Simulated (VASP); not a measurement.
Write the native input for VASP 6.6.1 that does the following.

| Property | Result |
| --- | --- |
| Task | G0W0 quasiparticle levels |
| Functional | r2SCAN |
| Potentials or basis | VASP PAW PBE potentials, release 64 (Pb_d_GW, Te_GW) |
| Cutoff | 500 eV |
| k mesh | 2 × 2 × 2 |
| Occupations | gaussian, width 0.01 eV |
| Spin | no spin polarisation |
| Dipole correction | no |
| GW scheme | G0W0 |
| GW iterations | 1 |
| Cutoff of the response function | 200 |
| Frequency points | 96 |
| Empty bands | 128 |
| Further INCAR settings | ALGO = EVGW0; EDIFF = 1e-08; NBANDS = 139 |

The system is TePb.

```
Pb Te
1.0
     0.00000    3.64149    3.64149
     3.64149    0.00000    3.64149
     3.64149    3.64149    0.00000
Pb Te
1 1
Direct
  0.00000 0.00000 0.00000
  0.25000 0.25000 0.25000
```

One way to write it, as run:

POSCAR

```
TePb
1.0
    0.0000000000      3.6414940692      3.6414940692
    3.6414940692      0.0000000000      3.6414940692
    3.6414940692      3.6414940692      0.0000000000
Pb Te
1 1
Direct
    0.0000000000      0.0000000000      0.0000000000
    0.2500000000      0.2500000000      0.2500000000
```

INCAR.step1

```
PREC     = Accurate       # precision mode
ENCUT    = 500            # plane-wave cutoff, eV
EDIFF    = 1E-8           # SCF threshold, eV
ISMEAR   = 0              # smearing method
SIGMA    = 0.01           # smearing width, eV
LREAL    = F              # projectors in reciprocal space
LASPH    = T              # aspherical terms in the spheres
NELM     = 60             # most SCF steps
ALGO     = Normal         # electronic algorithm
LWAVE    = T              # write WAVECAR
LCHARG   = F              # write CHGCAR
METAGGA  = R2SCAN         # meta-GGA
LMIXTAU  = T
```

INCAR.step2

```
PREC     = Accurate       # precision mode
ENCUT    = 500            # plane-wave cutoff, eV
EDIFF    = 1E-8           # SCF threshold, eV
ISMEAR   = 0              # smearing method
SIGMA    = 0.01           # smearing width, eV
LREAL    = F              # projectors in reciprocal space
LASPH    = T              # aspherical terms in the spheres
NELM     = 1              # most SCF steps
ALGO     = Exact          # electronic algorithm
LWAVE    = T              # write WAVECAR
LCHARG   = F              # write CHGCAR
METAGGA  = R2SCAN         # meta-GGA
LMIXTAU  = T            
NBANDS   = 139            # bands
LOPTICS  = T              # frequency-dependent dielectric function
ISTART   = 1
```

INCAR.step3

```
PREC     = Accurate       # precision mode
ENCUT    = 500            # plane-wave cutoff, eV
EDIFF    = 1E-8           # SCF threshold, eV
ISMEAR   = 0              # smearing method
SIGMA    = 0.01           # smearing width, eV
LREAL    = F              # projectors in reciprocal space
LASPH    = T              # aspherical terms in the spheres
ALGO     = EVGW0          # electronic algorithm
LWAVE    = F              # write WAVECAR
LCHARG   = F              # write CHGCAR
METAGGA  = R2SCAN         # meta-GGA
LMIXTAU  = T            
NELMGW   = 1            
NBANDS   = 139            # bands
ENCUTGW  = 200.0          # cutoff of the response function
NOMEGA   = 96             # frequency points
PRECFOCK = Fast         
ISTART   = 1            
NBANDSGW = 19           
OMEGAMAX = 20
```

KPOINTS

```
Automatic mesh
0
Gamma
  2 2 2
```

Potentials or basis: VASP PAW PBE potentials, release 64 (Pb_d_GW, Te_GW).

Command:

```sh
$ cat potpaw_PBE.64/Pb_d_GW/POTCAR potpaw_PBE.64/Te_GW/POTCAR > POTCAR
$ cp INCAR.step1 INCAR
$ mpirun -np 1 vasp_std > vasp.out
$ cp INCAR.step2 INCAR
$ mpirun -np 1 vasp_std > vasp.out
$ cp INCAR.step3 INCAR
$ mpirun -np 1 vasp_std > vasp.out
```

It gave:

```
Quasiparticle gap                                   : 1.86 eV
Least direct quasiparticle gap                      : 1.86 eV
Band gap of the starting levels on the mesh         : 1.39 eV
Least direct gap of the starting levels on the mesh : 1.39 eV
```

Caveat: the k points lie up to 0.75 Å⁻¹ apart; bands, screening cutoff and mesh are small and nothing is extrapolated, so the quasiparticle values aren't converged; the structure was generated, so it needn't be the stable form of TePb; spin-orbit coupling is left out, which moves the levels of the heavy elements.

It took 2.8 min on 1 thread of Intel(R) Xeon(R) 6975P-C (Granite Rapids) (shared host), peak memory 1.4 GiB.
